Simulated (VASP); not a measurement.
# WS2 in VASP: single point with PBEsol+D4

Aim: the single point of WS2 with PBEsol+D4.

All numbers are computed with VASP 6.6.1; they aren't measurements. Logs are shortened: lines on timing, memory, paths and dates and some standing lists are left out, and cuts for length are marked.

### Step 1. The cell of the first run

The cell holds a sheet with vacuum, 3 atoms: a = 3.131 Å, b = 3.131 Å, c = 30.080 Å, α = 90.00°, β = 90.00°, γ = 120.00°.

### Step 2. Single point, PBEsol+D4

Input file INCAR:

```
PREC     = Accurate       # precision mode
ENCUT    = 400            # plane-wave cutoff, eV
EDIFF    = 1E-6           # SCF threshold, eV
ISMEAR   = 0              # smearing method
SIGMA    = 0.03           # smearing width, eV
LREAL    = F              # projectors in reciprocal space
LASPH    = T              # aspherical terms in the spheres
NELM     = 120            # most SCF steps
ALGO     = Normal         # electronic algorithm
ISIF     = 2              # what is computed and relaxed
LWAVE    = F              # write WAVECAR
LCHARG   = F              # write CHGCAR
LDIPOL   = T            
IDIPOL   = 3            
DIPOL    = 0.5 0.5 0.285
GGA      = PS             # functional
IVDW     = 13             # dispersion correction
NBANDS   = 20             # bands
GGA_COMPAT= F            
NELMDL   = -8
```

Input file KPOINTS:

```
Automatic mesh
0
Gamma
  12 12 1
```

Input file POSCAR:

```
WS2
1.0
    3.1307379772      0.0000000000      0.0000000000
   -1.5653689886      2.7112986208      0.0000000000
    0.0000000000      0.0000000000     30.0800000023
S W
2 1
Direct
    0.6666666667      0.3333333333      0.2326980163
    0.6666666667      0.3333333333      0.3371158135
    0.3333333333      0.6666666667      0.2849069149
```

Potentials or basis: VASP PAW PBE potentials, release 64 (S, W_sv).

Run with:

```sh
$ cat potpaw_PBE.64/S/POTCAR potpaw_PBE.64/W_sv/POTCAR > POTCAR
$ mpirun -np 1 vasp_std > vasp.out
```

OUTCAR:

```text
PREC = Accurate
   ENCUT = 400
   EDIFF = 1E-6
   ISMEAR = 0
   LREAL = F
   LASPH = T
   NELM = 120
   ISIF = 2
   GGA = PS
   IVDW = 13
   NELMDL = -8

 ion  position               nearest neighbor table
   1  0.667  0.333  0.233-   3 2.39   3 2.39   3 2.39
   2  0.667  0.333  0.337-   3 2.39   3 2.39   3 2.39
   3  0.333  0.667  0.285-   1 2.39   2 2.39   1 2.39   2 2.39   1 2.39   2 2.39

  LATTYP: Found a hexagonal cell.
 ALAT       =     3.1307379772
 C/A-ratio  =     9.6079583221

  Lattice vectors:

 A1 = (   3.1307379772,   0.0000000000,   0.0000000000)
 A2 = (  -1.5653689886,   2.7112986208,   0.0000000000)
 A3 = (   0.0000000000,   0.0000000000,  30.0800000023)

Analysis of symmetry for initial positions (statically):
=====================================================================
 Subroutine PRICEL returns:
 Original cell was already a primitive cell.

 Routine SETGRP: Setting up the symmetry group for a
 hexagonal supercell.

 Subroutine GETGRP returns: Found 12 space group operations
 (whereof  6 operations were pure point group operations)
 out of a pool of 24 trial point group operations.

The static configuration has the point symmetry C_3v.
 The point group associated with its full space group is D_3h.

Analysis of symmetry for dynamics (positions and initial velocities):
=====================================================================
 Subroutine PRICEL returns:
 Original cell was already a primitive cell.

 Routine SETGRP: Setting up the symmetry group for a
 hexagonal supercell.

 Subroutine GETGRP returns: Found 12 space group operations
 (whereof  6 operations were pure point group operations)
 out of a pool of 24 trial point group operations.

The dynamic configuration has the point symmetry C_3v.
 The point group associated with its full space group is D_3h.

 Subroutine INISYM returns: Found 12 space group operations
 (whereof  6 operations are pure point group operations),
 and found     1 'primitive' translations

----------------------------------------------------------------------------------------

                                     Primitive cell

  volume of cell :     255.3300

  direct lattice vectors                    reciprocal lattice vectors
     3.130737977  0.000000000  0.000000000     0.319413508  0.184413475  0.000000000
    -1.565368989  2.711298621  0.000000000     0.000000000  0.368826950  0.000000000
     0.000000000  0.000000000 30.080000002     0.000000000  0.000000000  0.033244681

  length of vectors
     3.130737977  3.130737977 30.080000002     0.368826950  0.368826950  0.033244681

  position of ions in fractional coordinates (direct lattice)
     0.666666667  0.333333333  0.232698016
     0.666666667  0.333333333  0.337115813
     0.333333333  0.666666667  0.284906915

  ion indices of the primitive-cell ions
   primitive index   ion index
                 1           1
                 2           2
                 3           3

----------------------------------------------------------------------------------------

 KPOINTS: Automatic mesh

Automatic generation of k-mesh.
 Grid dimensions read from file:
 generate k-points for:   12   12    1

 Generating k-lattice:

  Cartesian coordinates                     Fractional coordinates (reciprocal lattice)
     0.026617792  0.015367790  0.000000000     0.083333333  0.000000000  0.000000000
     0.000000000  0.030735579  0.000000000     0.000000000  0.083333333  0.000000000
     0.000000000  0.000000000  0.033244681     0.000000000  0.000000000  1.000000000

  Length of vectors
     0.030735579  0.030735579  0.033244681

  Shift w.r.t. Gamma in fractional coordinates (k-lattice)
     0.000000000  0.000000000  0.000000000

 Subroutine IBZKPT returns following result:
 ===========================================

 Found     19 irreducible k-points:

 Following reciprocal coordinates:
            Coordinates               Weight
  0.000000  0.000000  0.000000      1.000000
  0.083333  0.000000  0.000000      6.000000
  0.166667 -0.000000  0.000000      6.000000
  0.250000 -0.000000  0.000000      6.000000
  0.333333  0.000000  0.000000      6.000000
  0.416667  0.000000  0.000000      6.000000
[... 11 lines left out ...]
  0.333333  0.250000  0.000000     12.000000
  0.333333  0.333333  0.000000      2.000000
   k-points           NKPTS =     19   k-points in BZ     NKDIM =     19   number of bands    NBANDS=     20
   number of dos      NEDOS =    301   number of ions     NIONS =      3
   total plane-waves  NPLWV =  78400
   dimension x,y,z NGX =    20 NGY =   20 NGZ =  196
   dimension x,y,z NGXF=    40 NGYF=   40 NGZF=  392
   ions per type =               2   1
   NGX,Y,Z   is equivalent  to a cutoff of  10.62, 10.62, 10.83 a.u.
   NGXF,Y,Z  is equivalent  to a cutoff of  21.24, 21.24, 21.67 a.u.
 SYSTEM =  unknown system
   PREC   = accura    normal or accurate (medium, high low for compatibility)
   ISTART =      0    job   : 0-new  1-cont  2-samecut
   ICHARG =      2    charge: 1-file 2-atom 10-const
   ISPIN  =      1    spin polarized calculation?
   LNONCOLLINEAR =      F non collinear calculations
   LSORBIT =      F    spin-orbit coupling
   LASPH  =      T    aspherical Exc in radial PAW
   ENCUT  =  400.0 eV  29.40 Ry    5.42 a.u.   5.11  5.11 49.05*2*pi/ulx,y,z
   NELM   =    120;   NELMIN=  2; NELMDL= -8     # of ELM steps
   EDIFF  = 0.1E-05   stopping-criterion for ELM
   LREAL  =      F    real-space projection
   EDIFFG = 0.1E-04   stopping-criterion for IOM
   NSW    =      0    number of steps for IOM
   IBRION =     -1    ionic relax: 0-MD 1-quasi-New 2-CG
   NFREE  =      0    steps in history (QN), initial steepest desc. (CG)
   ISIF   =      2    stress and relaxation
   ISYM   =      2    0-nonsym 1-usesym 2-fastsym
   POTIM  = 0.5000    time-step for ionic-motion
   TEBEG  =    0.0;   TEEND  =   0.0 temperature during run
   PSTRESS=    0.0 pullay stress
   NELECT =      26.0000    total number of electrons
   NUPDOWN=      -1.0000    fix difference up-down
   EMIN   =  10.00;   EMAX   =-10.00  energy-range for DOS
   EFERMI =   0.00;   METHOD = LEGACY
   ISMEAR =     0;   SIGMA  =   0.03  broadening in eV -4-tet -1-fermi 0-gaus
   EFERMI_NEDOS =   21; number of points for ismear=-14 and -15
   IALGO  =     38    algorithm
   IMIX   =      4    mixing-type and parameters
     AMIX     =   0.40;   BMIX     =  1.00
     AMIX_MAG =   1.60;   BMIX_MAG =  1.00
  volume/ion in A,a.u.               =      85.11       574.35
  Fermi-wavevector in a.u.,A,eV,Ry     =   0.764479  1.444655  7.951618  0.584427
  Thomas-Fermi vector in A             =   1.864389
   LORBIT       =      0    0 simple, 1 ext, 2 COOP (PROOUT), +10 PAW based schemes
   GGA     = PS    functional components
   LHFCALC =     F    Hartree Fock is set to
   AEXX    =    0.0000 exact exchange contribution
   IVDW    =    13    specifies the selected vdW correction
   LEPSILON=     F    determine dielectric tensor
   LRPA    =     F    only Hartree local field effects (RPA)
 non-spin polarized calculation
 Gauss-broadening in eV      SIGMA  =   0.03
  energy-cutoff  :      400.00
  volume of cell :      255.33
 maximum number of plane-waves:      4669
   NGX = 11   NGY = 11   NGZ = 99

 dipolmoment           0.000000      0.000000     -0.000027 electrons x Angstroem

 number of electron      26.0000004 magnetization

 dipolmoment           0.000000      0.000000      0.000005 electrons x Angstroem

 Free energy of the ion-electron system (eV)
  ---------------------------------------------------
  ext. energy  EPLUGINS =         0.00000000
  ---------------------------------------------------
  free energy    TOTEN  =       -25.24462701 eV

  energy without entropy =      -25.24462701  energy(sigma->0) =      -25.24462701

 E-fermi :  -2.9115     XC(G=0):  -2.6307

 val. band max:       -3.0970740055   @ k =   0.3333   0.3333   0.0000
 cond. band min:      -1.0950800490   @ k =   0.1667   0.1667   0.0000
 fundamental gap:      2.0019939565
 Fermi energy:        -2.9114846841

 k-point     1 :       0.0000    0.0000    0.0000
  band No.  band energies     occupation
      1     -76.9842      2.00000
      2     -41.2751      2.00000
      3     -41.0624      2.00000
      4     -41.0624      2.00000
      5     -18.0436      2.00000
      6     -16.3487      2.00000
[... 12 lines left out ...]
     19       2.2890      0.00000
     20       2.5665      0.00000

 k-point     2 :       0.0833    0.0000    0.0000
  band No.  band energies     occupation
      1     -76.9827      2.00000
      2     -41.2701      2.00000
      3     -41.0899      2.00000
      4     -41.0687      2.00000
      5     -17.9202      2.00000
      6     -16.3027      2.00000
[... 12 lines left out ...]
     19       2.4319      0.00000
     20       2.7778      0.00000

 k-point     3 :       0.1667   -0.0000    0.0000
  band No.  band energies     occupation
      1     -76.9788      2.00000
      2     -41.2565      2.00000
      3     -41.1645      2.00000
      4     -41.0860      2.00000
      5     -17.5681      2.00000
      6     -16.1719      2.00000
[... 12 lines left out ...]
     19       2.8480      0.00000
     20       3.2213      0.00000

 k-point     4 :       0.2500   -0.0000    0.0000
  band No.  band energies     occupation
      1     -76.9734      2.00000
      2     -41.2649      2.00000
      3     -41.2378      2.00000
      4     -41.1096      2.00000
      5     -17.0430      2.00000
      6     -15.9789      2.00000
[... 314 lines left out ...]
 k-point    18 :       0.3333    0.2500    0.0000
  band No.  band energies     occupation
      1     -76.9608      2.00000
      2     -41.3922      2.00000
      3     -41.2727      2.00000
      4     -41.1933      2.00000
      5     -15.4686      2.00000
      6     -15.3815      2.00000
[... 12 lines left out ...]
     19       4.7645      0.00000
     20       6.1023      0.00000

 k-point    19 :       0.3333    0.3333    0.0000
  band No.  band energies     occupation
      1     -76.9600      2.00000
      2     -41.3603      2.00000
      3     -41.3214      2.00000
      4     -41.1908      2.00000
      5     -15.3638      2.00000
      6     -15.3331      2.00000
[... 12 lines left out ...]
     19       4.1461      0.00000
     20       6.2826      0.00000

------------------------ aborting loop because EDIFF is reached ----------------------------------------

 vacuum level on the upper side and lower side of the slab       (xc-potential included)        -0.007        -0.007

  DFT-D4 for vdW energy calculation

  Edisp (eV):   -0.52481

  FORCE on cell =-STRESS in cart. coord.  units (eV):
  Direction    XX          YY          ZZ          XY          YZ          ZX
  --------------------------------------------------------------------------------------
  -------------------------------------------------------------------------------------
  Total       0.03401     0.03401     0.03554     0.00000     0.00000    -0.00000
  in kB       0.21343     0.21343     0.22300     0.00000     0.00000    -0.00000
  external pressure =        0.22 kB  Pullay stress =        0.00 kB

 VOLUME and BASIS-vectors are now :
 -----------------------------------------------------------------------------
  energy-cutoff  :      400.00
  volume of cell :      255.33
      direct lattice vectors                 reciprocal lattice vectors
     3.130737977  0.000000000  0.000000000     0.319413508  0.184413475  0.000000000
    -1.565368989  2.711298621  0.000000000     0.000000000  0.368826950  0.000000000
     0.000000000  0.000000000 30.080000002     0.000000000  0.000000000  0.033244681

 POSITION                                       TOTAL-FORCE (eV/Angst)
 -----------------------------------------------------------------------------------
      1.56537      0.90377      6.99956        -0.000000      0.000000     -0.016780
      1.56537      0.90377     10.14044        -0.000000      0.000000      0.016780
     -0.00000      1.80753      8.57000         0.000000     -0.000000      0.000000
 -----------------------------------------------------------------------------------
    total drift:                                0.000001     -0.000000      0.000237

  FREE ENERGIE OF THE ION-ELECTRON SYSTEM (eV)
  ---------------------------------------------------
  free  energy   TOTEN  =       -25.7694355813 eV

  energy  without entropy=      -25.7694355813  energy(sigma->0) =      -25.76943558

 vacuum level on the upper side and lower side of the slab         2.583         2.583
```

Wall time 1.8 min (1 thread of Intel Xeon 8481C, shared host); peak memory 0.28 GiB.

Results:

```yaml
Free_energy: -25.7694 eV
Largest_force: 0.017 eV/Å
Band_gap_on_the_k_mesh: 2.00 eV (least direct gap 2.01 eV)
Dispersion_energy_per_atom: -0.175 eV
```

Forces in eV/Å, atoms in the order of the input:
```
S    0.000  0.000 -0.017
S    0.000  0.000  0.017
W    0.000  0.000  0.000
```

Levels at points of the mesh, in eV from the valence-band top:
```
           k point  band 11  band 12  band 13  band 14  band 15  band 16
(0.00, 0.00, 0.00)    -1.54    -1.54    -0.19     3.03     3.03     3.19
(0.50, 0.00, 0.00)    -2.24    -1.15    -0.98     3.08     3.47     4.10
```

Caveat: the PAW data sets were made with another functional, which shifts forces and pressure a little; spin-orbit coupling is left out, which moves the levels of the heavy elements.
